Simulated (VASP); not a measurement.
# Be3ZnSe4 (P-43m) in VASP: notebook

The runs below take Be3ZnSe4 through single point, with PBE.

Everything below comes from runs of VASP 6.6.1. Logs are shortened: lines on timing, memory, paths and dates and some standing lists are left out, and cuts for length are marked.

## (1) The cell of the first run

Symmetry: P-43m, No. 215, cubic system. The conventional cell has a = 5.306 Å, b = 5.306 Å, c = 5.306 Å, α = 90.00°, β = 90.00°, γ = 90.00°. Within 3.0 Å of Be (site symmetry -42m) lie 4 Se at 2.30 Å. Zn (site symmetry -43m) has 4 Se at 2.30 Å within 3.0 Å. Within 3.0 Å of Se (site symmetry 3m) lie 3 Be at 2.30 Å and 1 Zn at 2.30 Å.

## (2) Single point, PBE

INCAR

```
PREC = Accurate
ENCUT = 520
EDIFF = 1E-6
ISMEAR = 0
SIGMA = 0.1
LREAL = F
LASPH = T
NELM = 80
ALGO = Normal
ISIF = 2
LWAVE = F
LCHARG = T
GGA = PE
LELF = T
LVHAR = T
NBANDS = 31
```

KPOINTS

```
regular mesh
0
Gamma
  4 4 4
```

POSCAR

```
Be3ZnSe4
1.0
    5.3064095700      0.0000000000      0.0000000000
    0.0000000000      5.3064095700      0.0000000000
    0.0000000000      0.0000000000      5.3064095700
Be Zn Se
3 1 4
Direct
    0.5000000000      0.0000000000      0.0000000000
    0.0000000000      0.0000000000      0.5000000000
    0.0000000000      0.5000000000      0.0000000000
    0.5000000000      0.5000000000      0.5000000000
    0.7500000000      0.2500000000      0.7500000000
    0.7500000000      0.7500000000      0.2500000000
    0.2500000000      0.2500000000      0.2500000000
    0.2500000000      0.7500000000      0.7500000000
```

Potentials or basis: VASP PAW PBE potentials, release 64 (Be, Zn, Se).

The run is started by

```console
$ cat potpaw_PBE.64/Be/POTCAR potpaw_PBE.64/Zn/POTCAR potpaw_PBE.64/Se/POTCAR > POTCAR
$ mpirun -np 1 vasp_std > vasp.out
```

OUTCAR:

```text
PREC = Accurate
   ENCUT = 520
   EDIFF = 1E-6
   ISMEAR = 0
   LREAL = F
   LASPH = T
   NELM = 80
   ISIF = 2
   GGA = PE

 ion  position               nearest neighbor table
   1  0.500  0.000  0.000-   5 2.30   6 2.30   7 2.30   8 2.30
   2  0.000  0.000  0.500-   5 2.30   6 2.30   7 2.30   8 2.30
   3  0.000  0.500  0.000-   5 2.30   6 2.30   7 2.30   8 2.30
   4  0.500  0.500  0.500-   5 2.30   6 2.30   7 2.30   8 2.30
   5  0.750  0.250  0.750-   1 2.30   2 2.30   3 2.30   4 2.30
   6  0.750  0.750  0.250-   1 2.30   2 2.30   3 2.30   4 2.30
   7  0.250  0.250  0.250-   1 2.30   2 2.30   3 2.30   4 2.30
   8  0.250  0.750  0.750-   1 2.30   2 2.30   3 2.30   4 2.30

  LATTYP: Found a simple cubic cell.
 ALAT       =     5.3064095700

  Lattice vectors:

 A1 = (   5.3064095700,   0.0000000000,   0.0000000000)
 A2 = (   0.0000000000,   5.3064095700,   0.0000000000)
 A3 = (   0.0000000000,   0.0000000000,   5.3064095700)

Analysis of symmetry for initial positions (statically):
=====================================================================
 Subroutine PRICEL returns:
 Original cell was already a primitive cell.

 Routine SETGRP: Setting up the symmetry group for a
 simple cubic supercell.

 Subroutine GETGRP returns: Found 24 space group operations
 (whereof 24 operations were pure point group operations)
 out of a pool of 48 trial point group operations.

The static configuration has the point symmetry T_d .

Analysis of symmetry for dynamics (positions and initial velocities):
=====================================================================
 Subroutine PRICEL returns:
 Original cell was already a primitive cell.

 Routine SETGRP: Setting up the symmetry group for a
 simple cubic supercell.

 Subroutine GETGRP returns: Found 24 space group operations
 (whereof 24 operations were pure point group operations)
 out of a pool of 48 trial point group operations.

The dynamic configuration has the point symmetry T_d .

 Subroutine INISYM returns: Found 24 space group operations
 (whereof 24 operations are pure point group operations),
 and found     1 'primitive' translations

----------------------------------------------------------------------------------------

                                     Primitive cell

  volume of cell :     149.4178

  direct lattice vectors                    reciprocal lattice vectors
     5.306409570  0.000000000  0.000000000     0.188451341  0.000000000  0.000000000
     0.000000000  5.306409570  0.000000000     0.000000000  0.188451341  0.000000000
     0.000000000  0.000000000  5.306409570     0.000000000  0.000000000  0.188451341

  length of vectors
     5.306409570  5.306409570  5.306409570     0.188451341  0.188451341  0.188451341

  position of ions in fractional coordinates (direct lattice)
     0.500000000  0.000000000  0.000000000
     0.000000000  0.000000000  0.500000000
     0.000000000  0.500000000  0.000000000
     0.500000000  0.500000000  0.500000000
     0.750000000  0.250000000  0.750000000
     0.750000000  0.750000000  0.250000000
     0.250000000  0.250000000  0.250000000
     0.250000000  0.750000000  0.750000000

  ion indices of the primitive-cell ions
   primitive index   ion index
                 1           1
                 2           2
                 3           3
                 4           4
                 5           5
                 6           6
                 7           7
                 8           8

----------------------------------------------------------------------------------------

 KPOINTS: regular mesh

Automatic generation of k-mesh.
 Grid dimensions read from file:
 generate k-points for:    4    4    4

 Generating k-lattice:

  Cartesian coordinates                     Fractional coordinates (reciprocal lattice)
     0.047112835  0.000000000  0.000000000     0.250000000  0.000000000  0.000000000
     0.000000000  0.047112835  0.000000000     0.000000000  0.250000000  0.000000000
     0.000000000  0.000000000  0.047112835     0.000000000  0.000000000  0.250000000

  Length of vectors
     0.047112835  0.047112835  0.047112835

  Shift w.r.t. Gamma in fractional coordinates (k-lattice)
     0.000000000  0.000000000  0.000000000

 Subroutine IBZKPT returns following result:
 ===========================================

 Found     10 irreducible k-points:

 Following reciprocal coordinates:
            Coordinates               Weight
  0.000000  0.000000  0.000000      1.000000
  0.250000  0.000000  0.000000      6.000000
  0.500000  0.000000  0.000000      3.000000
  0.250000  0.250000  0.000000     12.000000
  0.500000  0.250000  0.000000     12.000000
  0.500000  0.500000  0.000000      3.000000
  0.250000  0.250000  0.250000      8.000000
  0.500000  0.250000  0.250000     12.000000
  0.500000  0.500000  0.250000      6.000000
  0.500000  0.500000  0.500000      1.000000
   k-points           NKPTS =     10   k-points in BZ     NKDIM =     10   number of bands    NBANDS=     31
   number of dos      NEDOS =    301   number of ions     NIONS =      8
   total plane-waves  NPLWV =  64000
   dimension x,y,z NGX =    40 NGY =   40 NGZ =   40
   dimension x,y,z NGXF=    80 NGYF=   80 NGZF=   80
   ions per type =               3   1   4
   NGX,Y,Z   is equivalent  to a cutoff of  12.53, 12.53, 12.53 a.u.
   NGXF,Y,Z  is equivalent  to a cutoff of  25.06, 25.06, 25.06 a.u.
 SYSTEM =  unknown system
   PREC   = accura    normal or accurate (medium, high low for compatibility)
   ISTART =      0    job   : 0-new  1-cont  2-samecut
   ICHARG =      2    charge: 1-file 2-atom 10-const
   ISPIN  =      1    spin polarized calculation?
   LNONCOLLINEAR =      F non collinear calculations
   LSORBIT =      F    spin-orbit coupling
   LASPH  =      T    aspherical Exc in radial PAW
   ENCUT  =  520.0 eV  38.22 Ry    6.18 a.u.   9.87  9.87  9.87*2*pi/ulx,y,z
   NELM   =     80;   NELMIN=  2; NELMDL= -5     # of ELM steps
   EDIFF  = 0.1E-05   stopping-criterion for ELM
   LREAL  =      F    real-space projection
[... 7 lines left out ...]
   TEBEG  =    0.0;   TEEND  =   0.0 temperature during run
   PSTRESS=    0.0 pullay stress
   NELECT =      42.0000    total number of electrons
   NUPDOWN=      -1.0000    fix difference up-down
   EMIN   =  10.00;   EMAX   =-10.00  energy-range for DOS
   EFERMI =   0.00;   METHOD = LEGACY
   ISMEAR =     0;   SIGMA  =   0.10  broadening in eV -4-tet -1-fermi 0-gaus
   EFERMI_NEDOS =   21; number of points for ismear=-14 and -15
   IALGO  =     38    algorithm
   IMIX   =      4    mixing-type and parameters
     AMIX     =   0.40;   BMIX     =  1.00
     AMIX_MAG =   1.60;   BMIX_MAG =  1.00
  volume/ion in A,a.u.               =      18.68       126.04
  Fermi-wavevector in a.u.,A,eV,Ry     =   1.072401  2.026544 15.647294  1.150044
  Thomas-Fermi vector in A             =   2.208170
   LORBIT       =      0    0 simple, 1 ext, 2 COOP (PROOUT), +10 PAW based schemes
   GGA     = PE    functional components
   LHFCALC =     F    Hartree Fock is set to
   AEXX    =    0.0000 exact exchange contribution
   IVDW    =     0    specifies the selected vdW correction
   LEPSILON=     F    determine dielectric tensor
   LRPA    =     F    only Hartree local field effects (RPA)
 non-spin polarized calculation
 Gauss-broadening in eV      SIGMA  =   0.10
  energy-cutoff  :      520.00
  volume of cell :      149.42
 maximum number of plane-waves:      4068
 NGX is ok and might be reduce to    40

 number of electron      42.0000025 magnetization

 Free energy of the ion-electron system (eV)
  ---------------------------------------------------
  ext. energy  EPLUGINS =         0.00000000
  ---------------------------------------------------
  free energy    TOTEN  =       -31.94102922 eV

  energy without entropy =      -31.94102922  energy(sigma->0) =      -31.94102922

 E-fermi :   3.2617     XC(G=0):  -9.3576

 val. band max:        2.7911800534   @ k =   0.0000   0.0000   0.0000
 cond. band min:       5.4713889500   @ k =   0.0000   0.0000   0.0000
 fundamental gap:      2.6802088966
 Fermi energy:         3.2616615232

 k-point     1 :       0.0000    0.0000    0.0000
  band No.  band energies     occupation
      1     -10.8578      2.00000
      2      -9.3345      2.00000
      3      -9.3345      2.00000
      4      -9.3345      2.00000
      5      -3.7999      2.00000
      6      -3.7999      2.00000
[... 23 lines left out ...]
     30       7.8722      0.00000
     31       7.8722      0.00000

 k-point     2 :       0.2500    0.0000    0.0000
  band No.  band energies     occupation
      1     -10.6787      2.00000
      2      -9.6137      2.00000
      3      -9.3250      2.00000
      4      -9.3250      2.00000
      5      -3.8757      2.00000
      6      -3.7724      2.00000
[... 23 lines left out ...]
     30       8.7168      0.00000
     31       8.7168      0.00000

 k-point     3 :       0.5000    0.0000    0.0000
  band No.  band energies     occupation
      1     -10.2496      2.00000
      2     -10.1376      2.00000
      3      -9.3155      2.00000
      4      -9.3155      2.00000
      5      -3.9307      2.00000
      6      -3.7449      2.00000
[... 23 lines left out ...]
     30       9.9492      0.00000
     31       9.9683      0.00000

 k-point     4 :       0.2500    0.2500    0.0000
  band No.  band energies     occupation
      1     -10.5131      2.00000
      2      -9.5720      2.00000
      3      -9.5511      2.00000
      4      -9.3558      2.00000
      5      -3.8643      2.00000
      6      -3.8303      2.00000
[... 159 lines left out ...]
     30       9.3882      0.00000
     31       9.8502      0.00000

 k-point     9 :       0.5000    0.5000    0.2500
  band No.  band energies     occupation
      1      -9.8066      2.00000
      2      -9.7257      2.00000
      3      -9.7257      2.00000
      4      -9.7171      2.00000
      5      -3.8036      2.00000
      6      -3.8036      2.00000
[... 23 lines left out ...]
     30       8.9134      0.00000
     31       8.9492      0.00000

 k-point    10 :       0.5000    0.5000    0.5000
  band No.  band energies     occupation
      1      -9.7659      2.00000
      2      -9.7072      2.00000
      3      -9.7072      2.00000
      4      -9.7072      2.00000
      5      -3.7443      2.00000
      6      -3.7443      2.00000
[... 23 lines left out ...]
     30       8.6075      0.00000
     31       9.1430      0.00000

------------------------ aborting loop because EDIFF is reached ----------------------------------------

  FORCE on cell =-STRESS in cart. coord.  units (eV):
  Direction    XX          YY          ZZ          XY          YZ          ZX
  --------------------------------------------------------------------------------------
  -------------------------------------------------------------------------------------
  Total        1.9677049      1.9677049      1.9677049      0.0000000      0.0000000      0.0000000
  in kB       21.0993102     21.0993102     21.0993102      0.0000000      0.0000000      0.0000000
  external PRESSURE =      21.0993102 kB  Pullay stress =       0.0000000 kB

 VOLUME and BASIS-vectors are now :
 -----------------------------------------------------------------------------
  energy-cutoff  :      520.00
  volume of cell :      149.42
      direct lattice vectors                 reciprocal lattice vectors
     5.306409570  0.000000000  0.000000000     0.188451341  0.000000000  0.000000000
     0.000000000  5.306409570  0.000000000     0.000000000  0.188451341  0.000000000
     0.000000000  0.000000000  5.306409570     0.000000000  0.000000000  0.188451341

 POSITION                                       TOTAL-FORCE (eV/Angst)
 -----------------------------------------------------------------------------------
      2.65320      0.00000      0.00000        -0.000000     -0.000000     -0.000000
      0.00000      0.00000      2.65320        -0.000000     -0.000000     -0.000000
      0.00000      2.65320      0.00000        -0.000000     -0.000000     -0.000000
      2.65320      2.65320      2.65320        -0.000000     -0.000000     -0.000000
      3.97981      1.32660      3.97981         1.110530     -1.110530      1.110530
      3.97981      3.97981      1.32660         1.110530      1.110530     -1.110530
      1.32660      1.32660      1.32660        -1.110530     -1.110530     -1.110530
      1.32660      3.97981      3.97981        -1.110530      1.110530      1.110530
 -----------------------------------------------------------------------------------
    total drift:                                0.000000      0.000000     -0.000000

  FREE ENERGIE OF THE ION-ELECTRON SYSTEM (eV)
  ---------------------------------------------------
  free  energy   TOTEN  =       -31.9410292242 eV

  energy  without entropy=      -31.9410292242  energy(sigma->0) =      -31.94102922
```

It took 40 s on 1 thread of AMD EPYC 7R13 (Zen 3), shared host; peak memory 0.22 GiB.

Results:

- Free energy: -31.9410 eV
- Pressure: 2.1 GPa
- Band gap on the k mesh: 2.68 eV

Levels at points of the mesh, in eV from the valence-band top:
```
           k point  band 18  band 19  band 20  band 21  band 22  band 23  band 24  band 25
(0.00, 0.00, 0.00)    -2.45     0.00     0.00     0.00     2.68     2.68     2.68     3.26
(0.50, 0.00, 0.00)    -1.67    -1.67    -1.39    -1.39     3.54     3.94     5.24     5.30
(0.50, 0.50, 0.00)    -1.26    -1.15    -0.97    -0.97     4.64     4.69     4.69     5.23
(0.50, 0.50, 0.50)    -1.10    -0.79    -0.79    -0.79     3.42     3.79     3.79     3.79
```

A k mesh can miss the band edges.

## (3) Single point, PBE

This run uses another cell than the first one, of 18.82 Å³/atom.

INCAR

```
PREC = Accurate ; ENCUT = 520
EDIFF = 1E-6 ; ISMEAR = 0
SIGMA = 0.1 ; LREAL = False
LASPH = True ; NELM = 60
ALGO = Normal ; ISIF = 2
LWAVE = False ; LCHARG = True
GGA = PE ; LELF = True
LVHAR = True ; NBANDS = 31
```

KPOINTS

```
Automatic mesh
0
Gamma
  4 4 4
```

POSCAR

```
Be3ZnSe4
1.0
    5.3199647473      0.0000000000      0.0000000000
    0.0000000000      5.3199647473      0.0000000000
    0.0000000000      0.0000000000      5.3199647473
Be Zn Se
3 1 4
Direct
    0.5000000000      0.0000000000      0.0000000000
    0.0000000000      0.0000000000      0.5000000000
    0.0000000000      0.5000000000      0.0000000000
    0.5000000000      0.5000000000      0.5000000000
    0.7627674083      0.2372325917      0.7627674083
    0.7627674083      0.7627674083      0.2372325917
    0.2372325917      0.2372325917      0.2372325917
    0.2372325917      0.7627674083      0.7627674083
```

Potentials or basis: VASP PAW PBE potentials, release 64 (Be, Zn, Se).

The run is started by

```console
$ cat potpaw_PBE.64/Be/POTCAR potpaw_PBE.64/Zn/POTCAR potpaw_PBE.64/Se/POTCAR > POTCAR
$ mpirun -np 1 vasp_std > vasp.out
```

Wall time 47 s (1 thread of AMD EPYC 7R13 (Zen 3), shared host); peak memory 0.22 GiB.

Results (log left out):

* Free energy: -32.3843 eV
* Pressure: 0.2 GPa
* Largest force: 0.017 eV/Å
* Band gap on the k mesh: 2.75 eV

Forces on the atoms (eV/Å):
```
Be   0.000  0.000  0.000
Be   0.000  0.000  0.000
Be   0.000  0.000  0.000
Zn   0.000  0.000  0.000
Se   0.010 -0.010  0.010
Se   0.010  0.010 -0.010
Se  -0.010 -0.010 -0.010
Se  -0.010  0.010  0.010
```

Levels at points of the mesh, in eV from the valence-band top:
| k point | band 18 | band 19 | band 20 | band 21 | band 22 | band 23 | band 24 | band 25 |
| --- | --- | --- | --- | --- | --- | --- | --- | --- |
| (0.00, 0.00, 0.00) | -2.42 | 0.00 | 0.00 | 0.00 | 2.75 | 2.75 | 2.75 | 2.95 |
| (0.50, 0.00, 0.00) | -1.75 | -1.75 | -1.15 | -1.15 | 3.52 | 4.03 | 4.96 | 5.14 |
| (0.50, 0.50, 0.00) | -1.59 | -1.08 | -0.79 | -0.79 | 4.50 | 4.63 | 4.63 | 5.31 |
| (0.50, 0.50, 0.50) | -1.20 | -0.58 | -0.58 | -0.58 | 3.10 | 3.82 | 3.82 | 3.82 |
